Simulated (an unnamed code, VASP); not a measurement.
CdRuF: VASP beside the unnamed code

The input INCAR:

```
SYSTEM = CdRuF
  ALGO = Normal
  EDIFF = 1E-6
  ENCUT = 520
  GGA = CA
  ISIF = 2
  ISMEAR = -1
  LASPH = .TRUE.
  LCHARG = .TRUE.
  LELF = .TRUE.
  LREAL = .FALSE.
  LVHAR = .TRUE.
  LWAVE = .FALSE.
  NBANDS = 60
  NELM = 60
  PREC = Accurate
  SIGMA = 0.0742
```

KPOINTS

```
k-points
0
G
  3 3 5
  0 0 0
```

File POSCAR:

```
CdRuF
1.0
    6.7047200000      0.0000000000      0.0000000000
   -3.3523600000      5.8064580000      0.0000000000
    0.0000000000      0.0000000000      3.5112620000
F Cd Ru
3 3 3
Direct
    0.0000000000      0.0000000000      0.0000000000
    0.3333000000      0.6667000000      0.5000000000
    0.6667000000      0.3333000000      0.5000000000
    0.7487000000      0.0000000000      0.5000000000
    0.2513000000      0.2513000000      0.5000000000
    0.0000000000      0.7487000000      0.5000000000
    0.4083400000      0.0000000000      0.0000000000
    0.5916600000      0.5916600000      0.0000000000
    0.0000000000      0.4083400000      0.0000000000
```

Input for the unnamed code:

```yaml
crystal:
  lattice:
    - [6.70472, 0.0, 0.0]
    - [-3.35236, 5.806458, 0.0]
    - [0.0, 0.0, 3.511262]
  atoms:
    - { symbol: F, position: [0.0, 0.0, 0.0] }
    - { symbol: Cd, position: [0.7487, 0.0, 0.5] }
    - { symbol: Cd, position: [0.2513, 0.2513, 0.5] }
    - { symbol: Cd, position: [0.0, 0.7487, 0.5] }
    - { symbol: F, position: [0.3333, 0.6667, 0.5] }
    - { symbol: F, position: [0.6667, 0.3333, 0.5] }
    - { symbol: Ru, position: [0.40834, 0.0, 0.0] }
    - { symbol: Ru, position: [0.59166, 0.59166, 0.0] }
    - { symbol: Ru, position: [0.0, 0.40834, 0.0] }
  symmetry: { tolerance: 0.0003 }
kpoints:
  mp_grid: { grid: [3, 3, 5], shift: [0, 0, 0] }
magnetization:
  spin_polarized: false
scf:
  occupations: { method: fermi_dirac, width: 0.0742 }
hamiltonian:
  pseudopotentials: { kind: paw }
  xc: lda
basis:
  ecutwfc: 420
output:
  forces: true
  stress: true
  eigenvalues: true
  write_density: true
  write_potential: true
  elf: true
  volumetric_format: npy
```

Alike in both runs: task single point; functional LDA; k mesh 3 × 3 × 5; occupations fermi-dirac, width 0.0742 eV; no spin polarisation.

```csv
,VASP,unnamed code
version,VASP 6.6.1,unnamed code
potentials or method,"VASP PAW LDA potentials, release 64 (F, Cd, Ru_pv)",PAW plane waves
plane-wave cutoff (eV),520,420
valence electrons in the cell,99,129
```

|  | VASP | unnamed code | unnamed code less VASP |
| --- | --- | --- | --- |
| gap on the k mesh at the Fermi level (eV) | none | none | - |
| pressure (GPa) | -9.5 | -10.2 | -0.70 |
| rms of the force components (eV/Å) | 0.407 | 0.395 | -0.0119 |

LDA's correlation is that of Perdew and Zunger in VASP and of Perdew and Wang (1992) in the unnamed code. A gap of «none» marks a metal or a gap that the smearing closes. VASP's potentials hold 99 valence electrons a cell and the unnamed code's 129, so a difference there can come from the potentials and not from the codes. The unnamed code's warnings: structure snapped to symmetry.

The k mesh is coarse, so the values compare programs but aren't converged.

Cost of the runs:

- unnamed code: 10 s of wall time on 1 thread of an Intel Xeon Platinum 8375C (Ice Lake), started by `dft run input.yaml --threads 1 --pin off --max-ram 2560MiB --backend cpu --events-out ev --progress --plain --runs-dir out`.

Each run was timed once on a shared host, so it is rough. A time includes anything else that the run computed. The unnamed code was a development build.
